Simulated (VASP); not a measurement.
# TaS2 in VASP: single point with PBE

Aim: the single point of TaS2 with PBE.

Everything below comes from runs of VASP 6.6.1. Logs are shortened: lines on timing, memory, paths and dates and some standing lists are left out, and cuts for length are marked.

## Step 1: The cell of the first run

The cell holds a slab with vacuum, 3 atoms: a = 3.259 Å, b = 3.259 Å, c = 21.320 Å, α = 90.00°, β = 90.00°, γ = 120.00°.

## Step 2: Single point, PBE

The input, INCAR:

```
SYSTEM = TaS2
PREC = Accurate ; ENCUT = 400
EDIFF = 1E-6 ; ISMEAR = 0
SIGMA = 0.04 ; LREAL = .False.
LASPH = .True. ; NELM = 120
ALGO = Normal ; ISIF = 2
LWAVE = .False. ; LCHARG = .False.
LDIPOL = .True. ; IDIPOL = 3
DIPOL = 0.5 0.5 0.430 ; GGA = PE
NBANDS = 18 ; GGA_COMPAT = .False.
NELMDL = -8
```

The input, KPOINTS:

```
regular mesh
0
Gamma
  12 12 1
  0 0 0
```

The input, POSCAR:

```
TaS2
1.0
    3.2593666349      0.0000000000      0.0000000000
   -1.6296833174      2.8226943061      0.0000000000
    0.0000000000      0.0000000000     21.3200000000
S Ta
2 1
Direct
    0.6666666667      0.3333333333      0.3553284600
    0.6666666667      0.3333333333      0.5039094777
    0.3333333333      0.6666666667      0.4296891840
```

Potentials or basis: VASP PAW PBE potentials, release 64 (S, Ta_pv).

Launch:

```bash
cat potpaw_PBE.64/S/POTCAR potpaw_PBE.64/Ta_pv/POTCAR > POTCAR
mpirun -np 1 vasp_std > vasp.out
```

OUTCAR:

```text
SYSTEM = TaS2
   PREC = Accurate
   ENCUT = 400
   EDIFF = 1E-6
   ISMEAR = 0
   LREAL = .False.
   LASPH = .True.
   NELM = 120
   ISIF = 2
   GGA = PE
   NELMDL = -8

 ion  position               nearest neighbor table
   1  0.667  0.333  0.355-   3 2.46   3 2.46   3 2.46
   2  0.667  0.333  0.504-   3 2.46   3 2.46   3 2.46
   3  0.333  0.667  0.430-   2 2.46   2 2.46   2 2.46   1 2.46   1 2.46   1 2.46

  LATTYP: Found a hexagonal cell.
 ALAT       =     3.2593666349
 C/A-ratio  =     6.5411481396

  Lattice vectors:

 A1 = (   3.2593666349,   0.0000000000,   0.0000000000)
 A2 = (  -1.6296833174,   2.8226943061,   0.0000000000)
 A3 = (   0.0000000000,   0.0000000000,  21.3200000000)

Analysis of symmetry for initial positions (statically):
=====================================================================
 Subroutine PRICEL returns:
 Original cell was already a primitive cell.

 Routine SETGRP: Setting up the symmetry group for a
 hexagonal supercell.

 Subroutine GETGRP returns: Found  6 space group operations
 (whereof  6 operations were pure point group operations)
 out of a pool of 24 trial point group operations.

The static configuration has the point symmetry C_3v.

Analysis of symmetry for dynamics (positions and initial velocities):
=====================================================================
 Subroutine PRICEL returns:
 Original cell was already a primitive cell.

 Routine SETGRP: Setting up the symmetry group for a
 hexagonal supercell.

 Subroutine GETGRP returns: Found  6 space group operations
 (whereof  6 operations were pure point group operations)
 out of a pool of 24 trial point group operations.

The dynamic configuration has the point symmetry C_3v.

 Subroutine INISYM returns: Found  6 space group operations
 (whereof  6 operations are pure point group operations),
 and found     1 'primitive' translations

----------------------------------------------------------------------------------------

                                     Primitive cell

  volume of cell :     196.1482

  direct lattice vectors                    reciprocal lattice vectors
     3.259366635  0.000000000  0.000000000     0.306808074  0.177135724  0.000000000
    -1.629683317  2.822694306  0.000000000     0.000000000  0.354271448  0.000000000
     0.000000000  0.000000000 21.320000000     0.000000000  0.000000000  0.046904315

  length of vectors
     3.259366635  3.259366635 21.320000000     0.354271448  0.354271448  0.046904315

[... 76 lines left out ...]
   EDIFF  = 0.1E-05   stopping-criterion for ELM
   LREAL  =      F    real-space projection
[... 7 lines left out ...]
   TEBEG  =    0.0;   TEEND  =   0.0 temperature during run
   PSTRESS=    0.0 pullay stress
   NELECT =      23.0000    total number of electrons
   NUPDOWN=      -1.0000    fix difference up-down
   EMIN   =  10.00;   EMAX   =-10.00  energy-range for DOS
   EFERMI =   0.00;   METHOD = LEGACY
   ISMEAR =     0;   SIGMA  =   0.04  broadening in eV -4-tet -1-fermi 0-gaus
   EFERMI_NEDOS =   21; number of points for ismear=-14 and -15
   IALGO  =     38    algorithm
   IMIX   =      4    mixing-type and parameters
     AMIX     =   0.40;   BMIX     =  1.00
     AMIX_MAG =   1.60;   BMIX_MAG =  1.00
  volume/ion in A,a.u.               =      65.38       441.22
  Fermi-wavevector in a.u.,A,eV,Ry     =   0.801289  1.514217  8.735819  0.642065
  Thomas-Fermi vector in A             =   1.908748
   LORBIT       =      0    0 simple, 1 ext, 2 COOP (PROOUT), +10 PAW based schemes
   GGA     = PE    functional components
   LHFCALC =     F    Hartree Fock is set to
   AEXX    =    0.0000 exact exchange contribution
   IVDW    =     0    specifies the selected vdW correction
   LEPSILON=     F    determine dielectric tensor
   LRPA    =     F    only Hartree local field effects (RPA)
 non-spin polarized calculation
 Gauss-broadening in eV      SIGMA  =   0.04
  energy-cutoff  :      400.00
  volume of cell :      196.15
 maximum number of plane-waves:      3597
 NGX is ok and might be reduce to    24
   NGX = 11   NGY = 11   NGZ = 69

 dipolmoment           0.000000      0.000000      0.000333 electrons x Angstroem

 number of electron      22.9999998 magnetization

 dipolmoment           0.000000      0.000000     -0.000363 electrons x Angstroem

 Free energy of the ion-electron system (eV)
  ---------------------------------------------------
  ext. energy  EPLUGINS =         0.00000000
  ---------------------------------------------------
  free energy    TOTEN  =       -23.15813537 eV

  energy without entropy =      -23.15647694  energy(sigma->0) =      -23.15730616

 E-fermi :  -2.7836     XC(G=0):  -3.5291

 val. band max:       -2.7977097971   @ k =   0.2500  -0.0000   0.0000
 cond. band min:      -2.6634628854   @ k =   0.3333   0.1667   0.0000
 fundamental gap:      0.1342469117
 Fermi energy:        -2.7836333290

 k-point     1 :       0.0000    0.0000    0.0000
  band No.  band energies     occupation
      1     -37.1572      2.00000
      2     -36.9972      2.00000
      3     -36.9972      2.00000
      4     -16.9048      2.00000
      5     -15.3507      2.00000
      6      -8.5120      2.00000
[... 376 lines left out ...]
      5     -14.6185      2.00000
      6      -7.8373      2.00000
[... 10 lines left out ...]
     17       4.3265      0.00000
     18       4.7493      0.00000

------------------------ aborting loop because EDIFF is reached ----------------------------------------

 vacuum level on the upper side and lower side of the slab       (xc-potential included)        -0.206        -0.199

  FORCE on cell =-STRESS in cart. coord.  units (eV):
  Direction    XX          YY          ZZ          XY          YZ          ZX
  --------------------------------------------------------------------------------------
  -------------------------------------------------------------------------------------
  Total        2.5168563      2.5168563      0.2940969      0.0000000      0.0000000      0.0000000
  in kB       20.5581833     20.5581833      2.4022418      0.0000000      0.0000000      0.0000000
  external PRESSURE =      14.5062028 kB  Pullay stress =       0.0000000 kB

 VOLUME and BASIS-vectors are now :
 -----------------------------------------------------------------------------
  energy-cutoff  :      400.00
  volume of cell :      196.15
      direct lattice vectors                 reciprocal lattice vectors
     3.259366635  0.000000000  0.000000000     0.306808074  0.177135724  0.000000000
    -1.629683317  2.822694306  0.000000000     0.000000000  0.354271448  0.000000000
     0.000000000  0.000000000 21.320000000     0.000000000  0.000000000  0.046904315

 POSITION                                       TOTAL-FORCE (eV/Angst)
 -----------------------------------------------------------------------------------
      1.62968      0.94090      7.57560        -0.000000      0.000000     -0.082090
      1.62968      0.94090     10.74335         0.000000     -0.000000      0.119754
     -0.00000      1.88180      9.16097        -0.000000      0.000000     -0.037664
 -----------------------------------------------------------------------------------
    total drift:                               -0.000000      0.000000     -0.000701

  FREE ENERGIE OF THE ION-ELECTRON SYSTEM (eV)
  ---------------------------------------------------
  free  energy   TOTEN  =       -23.1581353748 eV

  energy  without entropy=      -23.1564769368  energy(sigma->0) =      -23.15730616

 vacuum level on the upper side and lower side of the slab         2.935         2.941
```

Run time: 51 s. Hardware: 1 thread of Intel Xeon Platinum 8375C at 2.90GHz (Ice Lake), shared host; peak memory 0.26 GiB.

Results:

- Free energy: -23.1581 eV
- Largest force: 0.120 eV/Å
- Band gap on the k mesh: zero (an odd number of electrons rules out a gap without spin polarisation)

Forces in eV/Å, atoms in the order of the input:
```
S    0.000  0.000 -0.082
S    0.000  0.000  0.120
Ta   0.000  0.000 -0.038
```

Caveat: spin-orbit coupling is left out, which moves the levels of the heavy elements; an odd number of electrons without spin polarisation forces a metal; a magnetic or distorted state may lie lower.

The gap in the log of VASP goes by the Fermi energy; the results here count the filled bands.